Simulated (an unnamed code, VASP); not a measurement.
# AlP in VASP and in the unnamed code

```xyz
2
Lattice="-0.0136 2.7101 2.7101 2.7101 -0.0136 2.7101 2.7101 2.7101 -0.0136" Properties=species:S:1:pos:R:3 pbc="T T T"
Al    0.0021    0.0021    0.0021
P     4.0529    4.0529    4.0529
```

Change from the starting cell: equal xy, yz and zx engineering shears of -0.5 %, PAW files.

Alike in both runs: functional LDA; k mesh 8 × 8 × 8; no spin polarisation.

The unnamed code relaxed the structure, and its values are those at the end. VASP's run is a single point on that final structure, the one shown.

```csv
,VASP,unnamed code
version,VASP 6.6.1,unnamed code
potentials or method,"VASP PAW LDA potentials, release 64 (Al, P)","PAW with the unnamed code's default frozen-core files, scalar-relativistic"
plane-wave cutoff (eV),500,420
occupations,"gaussian, width 0.01 eV",fixed
valence electrons in the cell,8,8
```

```csv
,VASP,unnamed code,unnamed code less VASP
gap on the k mesh at the Fermi level (eV),1.37,1.38,+0.006
pressure (GPa),0.1,0.0,-0.05
```

LDA's correlation is that of Perdew and Zunger in VASP and of Perdew and Wang (1992) in the unnamed code.

Cost of the runs:

- unnamed code: 5.4 s of wall time on 1 thread of an Arm Neoverse V2, started by `dft run input.yaml --threads 1 --pin off --max-ram 3072MiB --backend cpu --events-out ev --progress --plain --runs-dir out`.

Each time is that of a single run on a shared host, so it is rough. The unnamed code's time covers its whole relaxation, of 3 steps. The unnamed code was a development build.
